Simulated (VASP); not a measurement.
# Hf (Im-3m) in VASP: notebook

Runs on Hf. Level: PBEsol. Tasks: relaxation of cell and atoms.

All numbers are computed with VASP 6.6.1; they aren't measurements. Logs are shortened: lines on timing, memory, paths and dates and some standing lists are left out, and cuts for length are marked.

## (1) The cell of the first run

The structure is cubic, space group Im-3m (No. 229). The conventional cell has a = 3.380 Å, b = 3.380 Å, c = 3.380 Å, α = 90.00°, β = 90.00°, γ = 90.00°. Within 3.9 Å of Hf (site symmetry m-3m) lie 14 Hf at 2.93 to 3.38 Å.

This isn't the form of Hf at room conditions, which is hcp.

## (2) Relaxation of cell and atoms, PBEsol, target pressure 1e-06 GPa, at which the enthalpy is minimised

Contents of INCAR:

```
  PREC = Accurate
  ENCUT = 500
  EDIFF = 1E-7
  ISMEAR = 0
  SIGMA = 0.1
  LREAL = F
  LASPH = T
  NELM = 120
  ALGO = Normal
  ISIF = 3
  LWAVE = F
  LCHARG = F
  GGA = PS
  IBRION = 2
  NSW = 70
  EDIFFG = -0.004
  PSTRESS = 9.999999999999999e-06
  GGA_COMPAT = F
  NELMIN = 4
```

Contents of KPOINTS:

```
regular mesh
0
Gamma
  18 18 18
```

Contents of POSCAR:

```
Hf
1.0
   -1.6900907297      1.6900907297      1.6900907297
    1.6900907297     -1.6900907297      1.6900907297
    1.6900907297      1.6900907297     -1.6900907297
Hf
1
Direct
    0.0000000000      0.0000000000      0.0000000000
```

Potentials or basis: VASP PAW PBE potentials, release 64 (Hf_pv).

The run is started by

```
$ cat potpaw_PBE.64/Hf_pv/POTCAR > POTCAR
$ mpirun -np 1 vasp_std > vasp.out
```

OUTCAR:

```text
PREC = Accurate
   ENCUT = 500
   EDIFF = 1E-7
   ISMEAR = 0
   LREAL = F
   LASPH = T
   NELM = 120
   ISIF = 3
   GGA = PS
   IBRION = 2
   NSW = 70
   EDIFFG = -0.004
   PSTRESS = 9.999999999999999e-06
   NELMIN = 4

 ion  position               nearest neighbor table
   1  0.000  0.000  0.000-

  LATTYP: Found a body centered cubic cell.
 ALAT       =     3.3801814594

  Lattice vectors:

 A1 = (  -1.6900907297,   1.6900907297,   1.6900907297)
 A2 = (   1.6900907297,  -1.6900907297,   1.6900907297)
 A3 = (   1.6900907297,   1.6900907297,  -1.6900907297)

Analysis of symmetry for initial positions (statically):
=====================================================================
 Subroutine PRICEL returns:
 Original cell was already a primitive cell.

 Routine SETGRP: Setting up the symmetry group for a
 body centered cubic supercell.

 Subroutine GETGRP returns: Found 48 space group operations
 (whereof 48 operations were pure point group operations)
 out of a pool of 48 trial point group operations.

The static configuration has the point symmetry O_h .

Analysis of symmetry for dynamics (positions and initial velocities):
=====================================================================
 Subroutine PRICEL returns:
 Original cell was already a primitive cell.

 Routine SETGRP: Setting up the symmetry group for a
 body centered cubic supercell.

 Subroutine GETGRP returns: Found 48 space group operations
 (whereof 48 operations were pure point group operations)
 out of a pool of 48 trial point group operations.

The dynamic configuration has the point symmetry O_h .

 Subroutine INISYM returns: Found 48 space group operations
 (whereof 48 operations are pure point group operations),
 and found     1 'primitive' translations

----------------------------------------------------------------------------------------

                                     Primitive cell

  volume of cell :      19.3103

  direct lattice vectors                    reciprocal lattice vectors
    -1.690090730  1.690090730  1.690090730     0.000000000  0.295842106  0.295842106
     1.690090730 -1.690090730  1.690090730     0.295842106  0.000000000  0.295842106
     1.690090730  1.690090730 -1.690090730     0.295842106  0.295842106  0.000000000

  length of vectors
     2.927323013  2.927323013  2.927323013     0.418383918  0.418383918  0.418383918

  position of ions in fractional coordinates (direct lattice)
     0.000000000  0.000000000  0.000000000

  ion indices of the primitive-cell ions
   primitive index   ion index
                 1           1

----------------------------------------------------------------------------------------

 KPOINTS: regular mesh

Automatic generation of k-mesh.
 Grid dimensions read from file:
 generate k-points for:   18   18   18

 Generating k-lattice:

  Cartesian coordinates                     Fractional coordinates (reciprocal lattice)
     0.000000000  0.016435673  0.016435673     0.055555556  0.000000000  0.000000000
     0.016435673  0.000000000  0.016435673     0.000000000  0.055555556  0.000000000
     0.016435673  0.016435673  0.000000000     0.000000000  0.000000000  0.055555556

  Length of vectors
     0.023243551  0.023243551  0.023243551

  Shift w.r.t. Gamma in fractional coordinates (k-lattice)
     0.000000000  0.000000000  0.000000000

 Subroutine IBZKPT returns following result:
 ===========================================

 Found    195 irreducible k-points:

 Following reciprocal coordinates:
            Coordinates               Weight
  0.000000  0.000000  0.000000      1.000000
  0.055556  0.000000  0.000000     12.000000
  0.111111  0.000000  0.000000     12.000000
  0.166667  0.000000  0.000000     12.000000
  0.222222  0.000000  0.000000     12.000000
  0.277778  0.000000  0.000000     12.000000
[... 16 lines left out ...]
  0.333333  0.111111  0.000000     48.000000
  0.388889  0.111111  0.000000     48.000000
 [... further k-points ...]
   k-points           NKPTS =    195   k-points in BZ     NKDIM =    195   number of bands    NBANDS=      9
   number of dos      NEDOS =    301   number of ions     NIONS =      1
   total plane-waves  NPLWV =  13824
   dimension x,y,z NGX =    24 NGY =   24 NGZ =   24
   dimension x,y,z NGXF=    48 NGYF=   48 NGZF=   48
   ions per type =               1
   NGX,Y,Z   is equivalent  to a cutoff of  13.63, 13.63, 13.63 a.u.
   NGXF,Y,Z  is equivalent  to a cutoff of  27.26, 27.26, 27.26 a.u.
 SYSTEM =  unknown system
   PREC   = accura    normal or accurate (medium, high low for compatibility)
   ISTART =      0    job   : 0-new  1-cont  2-samecut
   ICHARG =      2    charge: 1-file 2-atom 10-const
   ISPIN  =      1    spin polarized calculation?
   LNONCOLLINEAR =      F non collinear calculations
   LSORBIT =      F    spin-orbit coupling
   LASPH  =      T    aspherical Exc in radial PAW
   ENCUT  =  500.0 eV  36.75 Ry    6.06 a.u.   5.34  5.34  5.34*2*pi/ulx,y,z
   NELM   =    120;   NELMIN=  4; NELMDL= -5     # of ELM steps
   EDIFF  = 0.1E-06   stopping-criterion for ELM
   LREAL  =      F    real-space projection
   EDIFFG = -.4E-02   stopping-criterion for IOM
   NSW    =     70    number of steps for IOM
   IBRION =      2    ionic relax: 0-MD 1-quasi-New 2-CG
   NFREE  =      1    steps in history (QN), initial steepest desc. (CG)
   ISIF   =      3    stress and relaxation
   ISYM   =      2    0-nonsym 1-usesym 2-fastsym
   POTIM  = 0.5000    time-step for ionic-motion
   TEBEG  =    0.0;   TEEND  =   0.0 temperature during run
   PSTRESS=    0.0 pullay stress
   NELECT =      10.0000    total number of electrons
   NUPDOWN=      -1.0000    fix difference up-down
   EMIN   =  10.00;   EMAX   =-10.00  energy-range for DOS
   EFERMI =   0.00;   METHOD = LEGACY
   ISMEAR =     0;   SIGMA  =   0.10  broadening in eV -4-tet -1-fermi 0-gaus
   EFERMI_NEDOS =   21; number of points for ismear=-14 and -15
   IALGO  =     38    algorithm
   IMIX   =      4    mixing-type and parameters
     AMIX     =   0.40;   BMIX     =  1.00
     AMIX_MAG =   1.60;   BMIX_MAG =  1.00
  volume/ion in A,a.u.               =      19.31       130.31
  Fermi-wavevector in a.u.,A,eV,Ry     =   1.314654  2.484336 23.515157  1.728315
  Thomas-Fermi vector in A             =   2.444892
   LORBIT       =      0    0 simple, 1 ext, 2 COOP (PROOUT), +10 PAW based schemes
   GGA     = PS    functional components
   LHFCALC =     F    Hartree Fock is set to
   AEXX    =    0.0000 exact exchange contribution
   IVDW    =     0    specifies the selected vdW correction
   LEPSILON=     F    determine dielectric tensor
   LRPA    =     F    only Hartree local field effects (RPA)
 conjugate gradient relaxation of ions
 non-spin polarized calculation
 Gauss-broadening in eV      SIGMA  =   0.10
  energy-cutoff  :      500.00
  volume of cell :       19.31
 maximum number of plane-waves:       500
 NGX is ok and might be reduce to    24

--------------------------------------- Ionic step        1  -------------------------------------------

 number of electron      10.0000000 magnetization

 Free energy of the ion-electron system (eV)
  ---------------------------------------------------
  ext. energy  EPLUGINS =         0.00000000
  ---------------------------------------------------
  free energy    TOTEN  =       -10.27195561 eV

  energy without entropy =      -10.26327902  energy(sigma->0) =      -10.26761732

------------------------ aborting loop because EDIFF is reached ----------------------------------------

  FORCE on cell =-STRESS in cart. coord.  units (eV):
  Direction    XX          YY          ZZ          XY          YZ          ZX
  --------------------------------------------------------------------------------------
  -------------------------------------------------------------------------------------
  Total        1.4171809      1.4171809      1.4171809      0.0000000      0.0000000      0.0000000
  in kB      117.5833495    117.5833495    117.5833495      0.0000000      0.0000000      0.0000000
  external PRESSURE =     117.5833395 kB  Pullay stress =       0.0000100 kB
[... 96 lines left out ...]
  enthalpy is  TOTEN    =       -10.3377150263 eV   P V=        0.0000001327

--------------------------------------- Ionic step        4  -------------------------------------------

 number of electron       9.9999998 magnetization

 Free energy of the ion-electron system (eV)
  ---------------------------------------------------
  ext. energy  EPLUGINS =         0.00000000
  ---------------------------------------------------
  free energy    TOTEN  =       -10.33774056 eV

  energy without entropy =      -10.32829482  energy(sigma->0) =      -10.33301769

 E-fermi :   4.7678     XC(G=0): -11.6351

 val. band max:        4.7595823141   @ k =   0.2778   0.1111   0.0556
 cond. band min:       4.7730813144   @ k =   0.3333   0.1667   0.1667
 fundamental gap:      0.0134990003
 Fermi energy:         4.7677543331

 k-point     1 :       0.0000    0.0000    0.0000
  band No.  band energies     occupation
      1     -24.7957      2.00000
      2     -24.7957      2.00000
      3     -24.7957      2.00000
      4      -2.4375      2.00000
      5       6.3260      0.00000
      6       6.3260      0.00000
      7       6.3260      0.00000
      8       9.2773      0.00000
      9       9.2773      0.00000
[... 265 lines left out ...]
 k-point    24 :       0.3889    0.1111    0.0000
  band No.  band energies     occupation
      1     -25.7172      2.00000
      2     -25.1384      2.00000
      3     -24.8448      2.00000
      4       1.5508      2.00000
      5       4.2500      2.00000
      6       5.4636      0.00000
      7       8.9893      0.00000
      8      10.2469      0.00000
      9      12.8076      0.00000

 [... further k-points ...]

------------------------ aborting loop because EDIFF is reached ----------------------------------------

  FORCE on cell =-STRESS in cart. coord.  units (eV):
  Direction    XX          YY          ZZ          XY          YZ          ZX
  --------------------------------------------------------------------------------------
  -------------------------------------------------------------------------------------
  Total       -0.0010198     -0.0010198     -0.0010198     -0.0000000     -0.0000000     -0.0000000
  in kB       -0.0770130     -0.0770130     -0.0770130     -0.0000000     -0.0000000     -0.0000000
  external PRESSURE =      -0.0770230 kB  Pullay stress =       0.0000100 kB
[... 16 lines left out ...]
  FREE ENERGIE OF THE ION-ELECTRON SYSTEM (eV)
  ---------------------------------------------------
  free  energy   TOTEN  =       -10.3377405590 eV

  energy  without entropy=      -10.3282948234  energy(sigma->0) =      -10.33301769

  enthalpy is  TOTEN    =       -10.3377404265 eV   P V=        0.0000001324

 reached required accuracy - stopping structural energy minimisation
```

It took 45 s on 1 thread of Intel Xeon 8481C, shared host; peak memory 0.18 GiB.

What came out:

```
Free energy                                                : -10.3377 eV
Relaxed volume                                             : 21.22 Å³/atom
Relaxed cell                                               : a = 3.021 Å, b = 3.021 Å, c = 3.021 Å, α = 109.47°, β = 109.47°, γ = 109.47°
Space group after relaxing (to 0.1 Å)                      : Im-3m (No. 229)
Energy change on relaxing (the run minimises the enthalpy) : -65.8 meV/atom
Ionic steps                                                : 4
Pressure after relaxing                                    : 0.0 GPa
Band gap on the k mesh                                     : zero (bands 5 and 6 overlap by 2.24 eV)
```

The path:
```tsv
step	energy change (eV)	largest force (eV/Å)	pressure (GPa)	volume (Å³)
1	0.0000	0.0000	11.76	19.31
2	0.0086	0.0000	-9.50	23.55
3	-0.0658	0.0000	-0.20	21.26
4	-0.0658	0.0000	-0.01	21.22
```

Final structure:
```cif
data_structure
_symmetry_space_group_name_H-M 'P 1'
_symmetry_Int_Tables_number 1
_cell_length_a 3.0206
_cell_length_b 3.0206
_cell_length_c 3.0206
_cell_angle_alpha 109.471
_cell_angle_beta 109.471
_cell_angle_gamma 109.471
_cell_volume 21.22
loop_
_atom_site_label
_atom_site_type_symbol
_atom_site_fract_x
_atom_site_fract_y
_atom_site_fract_z
_atom_site_occupancy
Hf1 Hf 0.00000 0.00000 0.00000 1
```

Caveat: the cell is relaxed towards a set pressure, so the run minimises the enthalpy, not the energy; the PAW data sets were made with another functional, which shifts forces and pressure a little; spin-orbit coupling is left out, which moves the levels of the heavy elements.

## (3) Relaxation of cell and atoms, PBEsol, target pressure 100 GPa, at which the enthalpy is minimised

This run uses another cell than the first one, of 14.59 Å³/atom.

Contents of INCAR:

```
PREC = Accurate ; ENCUT = 500
EDIFF = 1E-7 ; ISMEAR = 0
SIGMA = 0.1 ; LREAL = False
LASPH = True ; NELM = 120
ALGO = Normal ; ISIF = 3
LWAVE = False ; LCHARG = False
GGA = PS ; IBRION = 2
NSW = 70 ; EDIFFG = -0.004
PSTRESS = 1000.0 ; GGA_COMPAT = False
NELMIN = 4
```

Contents of KPOINTS:

```
Automatic mesh
0
Gamma
  18 18 18
```

Contents of POSCAR:

```
Hf
1.0
   -1.5394344056      1.5394344056      1.5394344056
    1.5394344056     -1.5394344056      1.5394344056
    1.5394344056      1.5394344056     -1.5394344056
Hf
1
Direct
    0.0000000000      0.0000000000      0.0000000000
```

Potentials or basis: VASP PAW PBE potentials, release 64 (Hf_pv).

The run is started by

```
$ cat potpaw_PBE.64/Hf_pv/POTCAR > POTCAR
$ mpirun -np 1 vasp_std > vasp.out
```

OUTCAR:

```text
PREC = Accurate
   ENCUT = 500
   EDIFF = 1E-7
   ISMEAR = 0
   LREAL = False
   LASPH = True
   NELM = 120
   ISIF = 3
   GGA = PS
   IBRION = 2
   NSW = 70
   EDIFFG = -0.004
   PSTRESS = 1000.0
   NELMIN = 4

 ion  position               nearest neighbor table
   1  0.000  0.000  0.000-

  LATTYP: Found a body centered cubic cell.
 ALAT       =     3.0788688112

  Lattice vectors:

 A1 = (  -1.5394344056,   1.5394344056,   1.5394344056)
 A2 = (   1.5394344056,  -1.5394344056,   1.5394344056)
 A3 = (   1.5394344056,   1.5394344056,  -1.5394344056)

Analysis of symmetry for initial positions (statically):
=====================================================================
 Subroutine PRICEL returns:
 Original cell was already a primitive cell.

 Routine SETGRP: Setting up the symmetry group for a
 body centered cubic supercell.

 Subroutine GETGRP returns: Found 48 space group operations
 (whereof 48 operations were pure point group operations)
 out of a pool of 48 trial point group operations.

The static configuration has the point symmetry O_h .

Analysis of symmetry for dynamics (positions and initial velocities):
=====================================================================
[... 162 lines left out ...]
  Direction    XX          YY          ZZ          XY          YZ          ZX
  --------------------------------------------------------------------------------------
  -------------------------------------------------------------------------------------
  Total        6.7859857      6.7859857      6.7859857      0.0000000      0.0000000      0.0000000
  in kB      745.0406472    745.0406472    745.0406472      0.0000000      0.0000000      0.0000000
  external PRESSURE =    -254.9593528 kB  Pullay stress =    1000.0000000 kB
[... 24 lines left out ...]
--------------------------------------- Ionic step        2  -------------------------------------------

 number of electron      10.0000002 magnetization

 E-fermi :  11.2846     XC(G=0): -15.5269

 val. band max:       11.2657674465   @ k =   0.2778   0.2222   0.2222
 cond. band min:      11.2944182655   @ k =   0.2778   0.2778   0.0556
 fundamental gap:      0.0286508191
 Fermi energy:        11.2845620366

 k-point     1 :       0.0000    0.0000    0.0000
  band No.  band energies     occupation
      1     -15.3410      2.00000
      2     -15.3410      2.00000
      3     -15.3410      2.00000
      4       3.7830      2.00000
      5      12.6532      0.00000
      6      12.6532      0.00000
      7      12.6532      0.00000
      8      18.3586      0.00000
      9      18.3586      0.00000
[... 386 lines left out ...]
--------------------------------------- Ionic step        5  -------------------------------------------

 number of electron      10.0000001 magnetization

 Free energy of the ion-electron system (eV)
  ---------------------------------------------------
  ext. energy  EPLUGINS =         0.00000000
  ---------------------------------------------------
  free energy    TOTEN  =        -8.65067209 eV

  energy without entropy =       -8.64715747  energy(sigma->0) =       -8.64891478

 E-fermi :   8.3391     XC(G=0): -13.8797

 val. band max:        8.3389149629   @ k =   0.2222   0.1667   0.0556
 cond. band min:       8.3664264931   @ k =  -0.4444  -0.4444   0.1667
 fundamental gap:      0.0275115302
 Fermi energy:         8.3390811003

 k-point     1 :       0.0000    0.0000    0.0000
  band No.  band energies     occupation
      1     -19.5000      2.00000
      2     -19.5000      2.00000
      3     -19.5000      2.00000
      4       0.2394      2.00000
      5       9.9722      0.00000
      6       9.9722      0.00000
      7       9.9722      0.00000
      8      14.4518      0.00000
      9      14.4518      0.00000
[... 308 lines left out ...]
  energy  without entropy=       -8.6471574733  energy(sigma->0) =       -8.64891478

  enthalpy is  TOTEN    =        -0.1510931812 eV   P V=        8.4995789041

 reached required accuracy - stopping structural energy minimisation
```

CONTCAR:

```text
Hf
   1.00000000000000
    -1.5043515355426793    1.5043515355426793    1.5043515355426793
     1.5043515355426793   -1.5043515355426793    1.5043515355426793
     1.5043515355426793    1.5043515355426793   -1.5043515355426793
  Hf
     1
Direct
     0.0000000000000000    0.0000000000000000    0.0000000000000000

  0.00000000E+00  0.00000000E+00  0.00000000E+00
```

It took 61 s on 1 thread of Intel Xeon 8481C, shared host; peak memory 0.16 GiB.

Results:

| Property | Result |
| --- | --- |
| Free energy | -8.6507 eV |
| Relaxed volume | 13.62 Å³/atom |
| Relaxed cell | a = 2.606 Å, b = 2.606 Å, c = 2.606 Å, α = 109.47°, β = 109.47°, γ = 109.47° |
| Space group after relaxing (to 0.1 Å) | Im-3m (No. 229) |
| Energy change on relaxing (the run minimises the enthalpy) | +527.8 meV/atom |
| Ionic steps | 5 |
| Pressure after relaxing | 100.0 GPa |
| Band gap on the k mesh | zero (bands 5 and 6 overlap by 2.95 eV) |

Step by step:
```tsv
step	energy change (eV)	largest force (eV/Å)	pressure (GPa)	volume (Å³)
1	0.0000	0.0000	74.50	14.59
2	4.2659	0.0000	288.68	10.22
3	0.4588	0.0000	96.79	13.73
4	0.5115	0.0000	99.24	13.64
5	0.5278	0.0000	99.99	13.62
```

Final structure:
```
Hf
1.0
    -1.50435    1.50435    1.50435
     1.50435   -1.50435    1.50435
     1.50435    1.50435   -1.50435
Hf
1
Cartesian
  0.0000 0.0000 0.0000
```

Caveat: the cell is relaxed towards a set pressure, so the run minimises the enthalpy, not the energy; the PAW data sets were made with another functional, which shifts forces and pressure a little; spin-orbit coupling is left out, which moves the levels of the heavy elements.

The gap in the log of VASP goes by the Fermi energy; the results here count the filled bands.